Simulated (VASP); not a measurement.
Here is a VASP 6.6.1 calculation.

Contents of INCAR:

```
SYSTEM = WSeS
PREC     = Accurate       ! precision mode
ENCUT    = 400            ! plane-wave cutoff, eV
EDIFF    = 1E-6           ! SCF threshold, eV
ISMEAR   = 0              ! smearing method
SIGMA    = 0.04           ! smearing width, eV
LREAL    = .FALSE.        ! projectors in reciprocal space
LASPH    = .TRUE.         ! aspherical terms in the spheres
NELM     = 120            ! most SCF steps
ALGO     = Normal         ! electronic algorithm
ISIF     = 2              ! what is computed and relaxed
LWAVE    = .FALSE.        ! write WAVECAR
LCHARG   = .TRUE.         ! write CHGCAR
LDIPOL   = .TRUE.       
IDIPOL   = 3            
DIPOL    = 0.5 0.5 0.426
GGA      = PS             ! functional
IVDW     = 12             ! dispersion correction
LELF     = .TRUE.         ! ELF
LVHAR    = .TRUE.       
LVACPOTAV= .TRUE.       
NBANDS   = 20             ! bands
GGA_COMPAT= .FALSE.      
NELMDL   = -8
```

The input KPOINTS:

```
regular mesh
0
G
  12 12 1
  0 0 0
```

POSCAR

```
WSeS
1.0
    3.1800181593      0.0000000000      0.0000000000
   -1.5900090797      2.7539765105      0.0000000000
    0.0000000000      0.0000000000     21.4000000000
S W Se
1 1 1
Direct
    0.6666666667      0.3333333333      0.3513751920
    0.3333333333      0.6666666667      0.4233785457
    0.6666666667      0.3333333333      0.5033497943
```

Potentials or basis: VASP PAW PBE potentials, release 64 (S, W_sv, Se).

Command:

```sh
$ cat potpaw_PBE.64/S/POTCAR potpaw_PBE.64/W_sv/POTCAR potpaw_PBE.64/Se/POTCAR > POTCAR
$ mpirun -np 1 vasp_std > vasp.out
```

Problem. Estimate the dispersion energy per atom.

Solution. -0.273 eV.

Problem. What does it give for the largest force?

Solution. 0.100 eV/Å.

Forces in eV/Å, atoms in the order of the input:
```
S    0.000  0.000 -0.024
W    0.000  0.000 -0.076
Se   0.000  0.000  0.100
```

Caveat: the PAW data sets were made with another functional, which shifts forces and pressure a little.

Timing: the PBEsol+D3(BJ) single point behind this (3 atoms in its input) needed 56 s (wall time) on one MPI rank of Intel Xeon 8481C. The host was shared with other jobs, which can slow a run.
